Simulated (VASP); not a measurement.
# Ta2Si (I-42m) in VASP: single point with PBEsol

Aim: the single point of Ta2Si with PBEsol.

Program: VASP 6.6.1. These are calculated values, not measurements. Logs are shortened: lines on timing, memory, paths and dates and some standing lists are left out, and cuts for length are marked.

**1. The cell of the first run**

Symmetry: I-42m, No. 121, tetragonal system. The conventional cell has a = 6.137 Å, b = 6.137 Å, c = 5.040 Å, α = 90.00°, β = 90.00°, γ = 90.00°. Ta (site symmetry m) has 4 Si at 2.54 to 2.72 Å and 9 Ta at 2.83 to 3.27 Å within 3.3 Å. Si (site symmetry 222) has 2 Si at 2.52 Å and 8 Ta at 2.54 to 2.72 Å within 3.3 Å.

**2. Single point, PBEsol (atoms displaced along a vibrational mode)**

Contents of INCAR:

```
PREC = Accurate
ENCUT = 500
EDIFF = 1E-6
ISMEAR = 0
SIGMA = 0.15
LREAL = F
LASPH = T
NELM = 120
ALGO = Normal
ISIF = 2
LWAVE = F
LCHARG = F
GGA = PS
NBANDS = 35
GGA_COMPAT = F
```

Contents of KPOINTS:

```
regular mesh
0
Gamma
  12 12 12
```

Contents of POSCAR:

```
Ta2Si
1.0
   -3.0683767195      3.0683767195      2.5198993614
    3.0683767195     -3.0683767195      2.5198993614
    3.0683767195      3.0683767195     -2.5198993614
Ta Si
4 2
Direct
    0.7002700606      0.8741376728      0.5000000000
    0.7997299394      0.2997299394      0.1738676123
    0.3741376728      0.2002700606      0.5000000000
    0.1258623272      0.6258623272      0.8261323878
    0.2500000000      0.2500000000      0.0000000000
    0.7500000000      0.7500000000      0.0000000000
```

Potentials or basis: VASP PAW PBE potentials, release 64 (Ta_pv, Si).

Run with:

```sh
> cat potpaw_PBE.64/Ta_pv/POTCAR potpaw_PBE.64/Si/POTCAR > POTCAR
> mpirun -np 1 vasp_std > vasp.out
```

OUTCAR:

```text
PREC = Accurate
   ENCUT = 500
   EDIFF = 1E-6
   ISMEAR = 0
   LREAL = F
   LASPH = T
   NELM = 120
   ISIF = 2
   GGA = PS

 ion  position               nearest neighbor table
   1  0.700  0.874  0.500-   5 2.54   6 2.54   6 2.72   5 2.72   3 2.83   2 2.93   4 2.93   3 2.94
                             3 2.94   2 3.27   4 3.27   4 3.27   2 3.27   4 3.52   2 3.52
   2  0.800  0.300  0.174-   6 2.54   5 2.54   5 2.72   6 2.72   4 2.83   1 2.93   3 2.93   4 2.94
                             4 2.94   1 3.27   3 3.27   3 3.27   1 3.27   3 3.52   1 3.52
   3  0.374  0.200  0.500-   6 2.54   5 2.54   5 2.72   6 2.72   1 2.83   2 2.93   4 2.93   1 2.94
                             1 2.94   2 3.27   4 3.27   4 3.27   2 3.27   4 3.52   2 3.52
   4  0.126  0.626  0.826-   5 2.54   6 2.54   6 2.72   5 2.72   2 2.83   1 2.93   3 2.93   2 2.94
                             2 2.94   3 3.27   1 3.27   3 3.27   1 3.27   3 3.52   1 3.52
   5  0.250  0.250  0.000-   6 2.52   6 2.52   4 2.54   1 2.54   3 2.54   2 2.54   1 2.72   3 2.72
                             4 2.72   2 2.72
   6  0.750  0.750  0.000-   5 2.52   5 2.52   4 2.54   3 2.54   1 2.54   2 2.54   3 2.72   1 2.72
                             4 2.72   2 2.72

  LATTYP: Found a body centered tetragonal cell.
 ALAT       =     6.1367534390
 C/A-ratio  =     0.8212483641

  Lattice vectors:

 A1 = (  -3.0683767195,   3.0683767195,   2.5198993614)
 A2 = (   3.0683767195,  -3.0683767195,   2.5198993614)
 A3 = (   3.0683767195,   3.0683767195,  -2.5198993614)

Analysis of symmetry for initial positions (statically):
=====================================================================
 Subroutine PRICEL returns:
 Original cell was already a primitive cell.

 Routine SETGRP: Setting up the symmetry group for a
 body centered tetragonal supercell.

 Subroutine GETGRP returns: Found  8 space group operations
 (whereof  4 operations were pure point group operations)
 out of a pool of 16 trial point group operations.

The static configuration has the point symmetry S_4 .
 The point group associated with its full space group is D_2d.

Analysis of symmetry for dynamics (positions and initial velocities):
=====================================================================
 Subroutine PRICEL returns:
 Original cell was already a primitive cell.

 Routine SETGRP: Setting up the symmetry group for a
 body centered tetragonal supercell.

 Subroutine GETGRP returns: Found  8 space group operations
 (whereof  4 operations were pure point group operations)
 out of a pool of 16 trial point group operations.

The dynamic configuration has the point symmetry S_4 .
 The point group associated with its full space group is D_2d.

 Subroutine INISYM returns: Found  8 space group operations
 (whereof  4 operations are pure point group operations),
 and found     1 'primitive' translations

----------------------------------------------------------------------------------------

                                     Primitive cell

  volume of cell :      94.8988

  direct lattice vectors                    reciprocal lattice vectors
    -3.068376719  3.068376719  2.519899361     0.000000000  0.162952612  0.198420623
     3.068376719 -3.068376719  2.519899361     0.162952612  0.000000000  0.198420623
     3.068376719  3.068376719 -2.519899361     0.162952612  0.162952612  0.000000000

  length of vectors
     5.017944218  5.017944218  5.017944218     0.256757273  0.256757273  0.230449793

  position of ions in fractional coordinates (direct lattice)
     0.700270061  0.874137673  0.500000000
     0.799729939  0.299729939  0.173867612
     0.374137673  0.200270061  0.500000000
     0.125862327  0.625862327  0.826132388
     0.250000000  0.250000000  0.000000000
     0.750000000  0.750000000  0.000000000

  ion indices of the primitive-cell ions
   primitive index   ion index
                 1           1
                 2           2
                 3           3
                 4           4
                 5           5
                 6           6

----------------------------------------------------------------------------------------

 KPOINTS: regular mesh

Automatic generation of k-mesh.
 Grid dimensions read from file:
 generate k-points for:   12   12   12

 Generating k-lattice:

  Cartesian coordinates                     Fractional coordinates (reciprocal lattice)
     0.000000000  0.013579384  0.016535052     0.083333333  0.000000000  0.000000000
     0.013579384  0.000000000  0.016535052     0.000000000  0.083333333  0.000000000
     0.013579384  0.013579384  0.000000000     0.000000000  0.000000000  0.083333333

  Length of vectors
     0.021396439  0.021396439  0.019204149

  Shift w.r.t. Gamma in fractional coordinates (k-lattice)
     0.000000000  0.000000000  0.000000000

 Subroutine IBZKPT returns following result:
 ===========================================

 Found    163 irreducible k-points:

 Following reciprocal coordinates:
            Coordinates               Weight
  0.000000  0.000000  0.000000      1.000000
  0.083333  0.000000  0.000000      8.000000
  0.166667 -0.000000  0.000000      8.000000
  0.250000  0.000000  0.000000      8.000000
  0.333333  0.000000  0.000000      8.000000
  0.416667 -0.000000  0.000000      8.000000
[... 16 lines left out ...]
  0.500000  0.166667  0.000000     16.000000
 -0.416667  0.166667 -0.000000     16.000000
 [... further k-points ...]
   k-points           NKPTS =    163   k-points in BZ     NKDIM =    163   number of bands    NBANDS=     35
   number of dos      NEDOS =    301   number of ions     NIONS =      6
   total plane-waves  NPLWV =  64000
   dimension x,y,z NGX =    40 NGY =   40 NGZ =   40
   dimension x,y,z NGXF=    80 NGYF=   80 NGZF=   80
   ions per type =               4   2
   NGX,Y,Z   is equivalent  to a cutoff of  13.25, 13.25, 13.25 a.u.
   NGXF,Y,Z  is equivalent  to a cutoff of  26.50, 26.50, 26.50 a.u.
 SYSTEM =  unknown system
   PREC   = accura    normal or accurate (medium, high low for compatibility)
   ISTART =      0    job   : 0-new  1-cont  2-samecut
   ICHARG =      2    charge: 1-file 2-atom 10-const
   ISPIN  =      1    spin polarized calculation?
   LNONCOLLINEAR =      F non collinear calculations
   LSORBIT =      F    spin-orbit coupling
   LASPH  =      T    aspherical Exc in radial PAW
   ENCUT  =  500.0 eV  36.75 Ry    6.06 a.u.   9.15  9.15  9.15*2*pi/ulx,y,z
   NELM   =    120;   NELMIN=  2; NELMDL= -5     # of ELM steps
   EDIFF  = 0.1E-05   stopping-criterion for ELM
   LREAL  =      F    real-space projection
   EDIFFG = 0.1E-04   stopping-criterion for IOM
   NSW    =      0    number of steps for IOM
   IBRION =     -1    ionic relax: 0-MD 1-quasi-New 2-CG
   NFREE  =      0    steps in history (QN), initial steepest desc. (CG)
   ISIF   =      2    stress and relaxation
   ISYM   =      2    0-nonsym 1-usesym 2-fastsym
   POTIM  = 0.5000    time-step for ionic-motion
   TEBEG  =    0.0;   TEEND  =   0.0 temperature during run
   PSTRESS=    0.0 pullay stress
   NELECT =      52.0000    total number of electrons
   NUPDOWN=      -1.0000    fix difference up-down
   EMIN   =  10.00;   EMAX   =-10.00  energy-range for DOS
   EFERMI =   0.00;   METHOD = LEGACY
   ISMEAR =     0;   SIGMA  =   0.15  broadening in eV -4-tet -1-fermi 0-gaus
   EFERMI_NEDOS =   21; number of points for ismear=-14 and -15
   IALGO  =     38    algorithm
   IMIX   =      4    mixing-type and parameters
     AMIX     =   0.40;   BMIX     =  1.00
     AMIX_MAG =   1.60;   BMIX_MAG =  1.00
  volume/ion in A,a.u.               =      15.82       106.73
  Fermi-wavevector in a.u.,A,eV,Ry     =   1.339643  2.531558 24.417607  1.794644
  Thomas-Fermi vector in A             =   2.468019
   LORBIT       =      0    0 simple, 1 ext, 2 COOP (PROOUT), +10 PAW based schemes
   GGA     = PS    functional components
   LHFCALC =     F    Hartree Fock is set to
   AEXX    =    0.0000 exact exchange contribution
   IVDW    =     0    specifies the selected vdW correction
   LEPSILON=     F    determine dielectric tensor
   LRPA    =     F    only Hartree local field effects (RPA)
 non-spin polarized calculation
 Gauss-broadening in eV      SIGMA  =   0.15
  energy-cutoff  :      500.00
  volume of cell :       94.90
 maximum number of plane-waves:      2450
 NGX is ok and might be reduce to    40

 number of electron      52.0000001 magnetization

 Free energy of the ion-electron system (eV)
  ---------------------------------------------------
  ext. energy  EPLUGINS =         0.00000000
  ---------------------------------------------------
  free energy    TOTEN  =       -64.19167953 eV

  energy without entropy =      -64.14283286  energy(sigma->0) =      -64.16725619

 E-fermi :   7.5092     XC(G=0): -12.5755

 val. band max:        7.5077663838   @ k =  -0.2500  -0.4167   0.1667
 cond. band min:       7.5091780498   @ k =  -0.4167  -0.4167   0.3333
 fundamental gap:      0.0014116660
 Fermi energy:         7.5091629249

 k-point     1 :       0.0000    0.0000    0.0000
  band No.  band energies     occupation
      1     -26.9795      2.00000
      2     -26.9795      2.00000
      3     -26.9049      2.00000
      4     -26.8850      2.00000
      5     -26.7479      2.00000
      6     -26.7479      2.00000
[... 27 lines left out ...]
     34      12.5142      0.00000
     35      13.0230      0.00000

 k-point     2 :       0.0833    0.0000    0.0000
  band No.  band energies     occupation
      1     -26.9927      2.00000
      2     -26.9796      2.00000
      3     -26.9297      2.00000
      4     -26.8519      2.00000
      5     -26.7597      2.00000
      6     -26.7448      2.00000
[... 27 lines left out ...]
     34      12.3034      0.00000
     35      12.8071      0.00000
[... 796 lines left out ...]
     34      11.2125      0.00000
     35      11.5534      0.00000

 k-point    24 :      -0.4167    0.1667   -0.0000
  band No.  band energies     occupation
      1     -27.0706      2.00000
      2     -26.9710      2.00000
      3     -26.9310      2.00000
      4     -26.8392      2.00000
      5     -26.7554      2.00000
      6     -26.7339      2.00000
[... 27 lines left out ...]
     34      11.4062      0.00000
     35      11.6608      0.00000

 [... further k-points ...]

------------------------ aborting loop because EDIFF is reached ----------------------------------------

  FORCE on cell =-STRESS in cart. coord.  units (eV):
  Direction    XX          YY          ZZ          XY          YZ          ZX
  --------------------------------------------------------------------------------------
  -------------------------------------------------------------------------------------
  Total        3.4952917      3.4952917      2.1266074      0.0000000      0.0000000      0.0000000
  in kB       59.0110668     59.0110668     35.9035477      0.0000000      0.0000000      0.0000000
  external PRESSURE =      51.3085604 kB  Pullay stress =       0.0000000 kB

 VOLUME and BASIS-vectors are now :
 -----------------------------------------------------------------------------
  energy-cutoff  :      500.00
  volume of cell :       94.90
      direct lattice vectors                 reciprocal lattice vectors
    -3.068376719  3.068376719  2.519899361     0.000000000  0.162952612  0.198420623
     3.068376719 -3.068376719  2.519899361     0.162952612  0.000000000  0.198420623
     3.068376719  3.068376719 -2.519899361     0.162952612  0.162952612  0.000000000

 POSITION                                       TOTAL-FORCE (eV/Angst)
 -----------------------------------------------------------------------------------
      2.06768      1.00070      2.70740        -0.025261      0.025261     -2.906779
     -1.00070      2.06768      2.33240        -0.025261     -0.025261      2.906779
      1.00070      2.06768      0.18750         0.025261     -0.025261     -2.906779
      4.06907      1.00070     -0.18750         0.025261      0.025261      2.906779
      0.00000      0.00000      1.25995         0.000000      0.000000      0.000000
      0.00000      0.00000      3.77985         0.000000      0.000000      0.000000
 -----------------------------------------------------------------------------------
    total drift:                               -0.000001     -0.000001     -0.000001

  FREE ENERGIE OF THE ION-ELECTRON SYSTEM (eV)
  ---------------------------------------------------
  free  energy   TOTEN  =       -64.1916795260 eV

  energy  without entropy=      -64.1428328580  energy(sigma->0) =      -64.16725619
```

It took 10 min on 1 thread of Oxide Virtual Turin-like, shared host; peak memory 0.48 GiB.

Results:

| Quantity | Value |
| --- | --- |
| Free energy | -64.1917 eV |
| Pressure | 5.1 GPa |
| Largest force | 2.907 eV/Å |
| Band gap on the k mesh | zero (bands 26 and 27 overlap by 0.88 eV) |

Forces on the atoms (eV/Å):
```
Ta  -0.025  0.025 -2.907
Ta  -0.025 -0.025  2.907
Ta   0.025 -0.025 -2.907
Ta   0.025  0.025  2.907
Si   0.000  0.000  0.000
Si   0.000  0.000  0.000
```

Stress tensor (GPa, compression positive):
```
5.90 0.00 0.00
0.00 5.90 0.00
0.00 0.00 3.59
```

Caveat: the cell differs from its parent crystal (atoms displaced along a vibrational mode); the cell stands under pressure; the PAW data sets were made with another functional, which shifts forces and pressure a little; spin-orbit coupling is left out, which moves the levels of the heavy elements.
